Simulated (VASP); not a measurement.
Write the native input for VASP 6.6.1 that does the following.

```
Task                   : single point
Functional             : PBEsol
Dispersion             : D3(BJ)
Potentials or basis    : VASP PAW PBE potentials, release 64 (Hg, Te)
Cutoff                 : 500 eV
k mesh                 : 7 × 7 × 7
Occupations            : gaussian, width 0.02 eV
Spin                   : no spin polarisation
Dipole correction      : no
Further INCAR settings : ALGO = Normal; EDIFF = 1e-06; NBANDS = 16
```

The structure of HgTe lies in POSCAR:

```
HgTe
1.0
   -3.0456000000      3.0456000000      1.5594100000
    3.0456000000     -3.0456000000      1.5594100000
    3.0456000000      3.0456000000     -1.5594100000
Hg Te
1 1
Direct
    0.2500000000      0.7500000000      0.5000000000
    0.0000000000      0.0000000000      0.0000000000
```

These files were run (other wordings do the same):

INCAR

```
  PREC = Accurate
  ENCUT = 500
  EDIFF = 1E-6
  ISMEAR = 0
  SIGMA = 0.02
  LREAL = False
  LASPH = True
  NELM = 120
  ALGO = Normal
  ISIF = 2
  LWAVE = False
  LCHARG = True
  GGA = PS
  IVDW = 12
  LELF = True
  LVHAR = True
  NBANDS = 16
  GGA_COMPAT = False
```

KPOINTS

```
regular mesh
0
Gamma
  7 7 7
```

Potentials or basis: VASP PAW PBE potentials, release 64 (Hg, Te).

The run is started by

```console
$ cat potpaw_PBE.64/Hg/POTCAR potpaw_PBE.64/Te/POTCAR > POTCAR
$ mpirun -np 1 vasp_std > vasp.out
```

It gave:

| Quantity | Value |
| --- | --- |
| Pressure | -5.7 GPa |
| Band gap on the k mesh | zero (bands 9 and 10 overlap by 2.75 eV) |
| Dispersion energy per atom | -0.406 eV |

Caveat: the cell stands under tension; the PAW data sets were made with another functional, which shifts forces and pressure a little; spin-orbit coupling is left out, which moves the levels of the heavy elements.

It took 28 s on 1 thread of Intel Xeon 8481C, on a shared host, peak memory 0.23 GiB.
